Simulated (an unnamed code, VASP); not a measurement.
Na2ZrO2: VASP beside the unnamed code

The input INCAR:

```
SYSTEM = Na2ZrO2
ALGO = Normal ; EDIFF = 1E-6
EDIFFG = -0.04 ; ENCUT = 600
GGA = PE ; IBRION = 2
ISIF = 3 ; ISMEAR = 0
LASPH = .True. ; LCHARG = .False.
LREAL = .False. ; LWAVE = .False.
NELM = 100 ; NSW = 90
PREC = Accurate ; SIGMA = 0.1
```

KPOINTS

```
k-points
0
Gamma
  6 6 6
  0 0 0
```

The input POSCAR:

```
Na2ZrO2
1.0
    2.5626197900      1.4795292300      3.7995471400
   -2.5626197900      1.4795292300      3.7995471400
    0.0000000000     -2.9590584500      3.7995471400
Na Zr O
2 1 2
Direct
    0.7793770700      0.7793770700      0.7793770700
    0.2206229300      0.2206229300      0.2206229300
    0.5000000000      0.5000000000      0.5000000000
    0.0638006000      0.0638006000      0.0638006000
    0.9361994000      0.9361994000      0.9361994000
```

Input for the unnamed code:

```yaml
crystal:
  lattice:
    - [2.56261979, 1.47952923, 3.79954714]
    - [-2.56261979, 1.47952923, 3.79954714]
    - [0.0, -2.95905845, 3.79954714]
  atoms:
    - { symbol: Na, position: [0.77937707, 0.77937707, 0.77937707] }
    - { symbol: Na, position: [0.22062293, 0.22062293, 0.22062293] }
    - { symbol: Zr, position: [0.5, 0.5, 0.5] }
    - { symbol: O, position: [0.0638006, 0.0638006, 0.0638006] }
    - { symbol: O, position: [0.9361994, 0.9361994, 0.9361994] }
basis:
  ecutwfc: 420
kpoints:
  mp_grid: { grid: [6, 6, 6] }
hamiltonian:
  xc: pbe
scf:
  occupations: { method: gaussian, width: 0.1 }
  lower_state_search: "off"
output:
  forces: true
  stress: true
  eigenvalues: true
relax:
  adjacent_minimum: "off"
  f_tol: 0.04
  max_steps: 70
  cell: { stress_tol: 0.4 }
```

Alike in both runs: task relaxation of cell and atoms; functional PBE; k mesh 6 × 6 × 6; occupations gaussian, width 0.1 eV; no spin polarisation.

|  | VASP | unnamed code |
| --- | --- | --- |
| version | VASP 6.6.1 | unnamed code |
| potentials or method | VASP PAW PBE potentials, release 64 (Na_pv, Zr_sv, O) | scalar-relativistic, plane waves, PAW |
| plane-wave cutoff (eV) | 600 | 420 |
| valence electrons in the cell | 38 | 42 |

|  | VASP | unnamed code | unnamed code less VASP |
| --- | --- | --- | --- |
| relaxed volume (Å³/atom) | 13.91 | 15.91 | +2.001 |
| relaxed length of the cell vector where the two differ most in proportion (Å) | 6.289 | 9.095 | +2.8056 |

One of these differences is far larger than is usual between the two programs; its cause wasn't traced. VASP's potentials hold 38 valence electrons a cell and the unnamed code's 42, so a difference there can come from the potentials and not from the codes.

Noted on VASP's run: the volume moved by over 15 %.

Run times:

|  | VASP | unnamed code |
| --- | --- | --- |
| wall time | not given | 183 s |
| run on | 1 core | 1 thread |
| processor | Intel Xeon 6975P-C (Granite Rapids) | Arm Neoverse V1 |
| launch command | `mpirun -np 1 vasp_std > vasp.out` | `dft run input.yaml --threads 1 --pin off --max-ram 2560MiB --backend cpu --events-out ev --progress --plain --runs-dir out` |

Each run was timed once on a shared host, so it is rough. The unnamed code's time covers its whole relaxation, of 45 steps. The unnamed code was a development build.
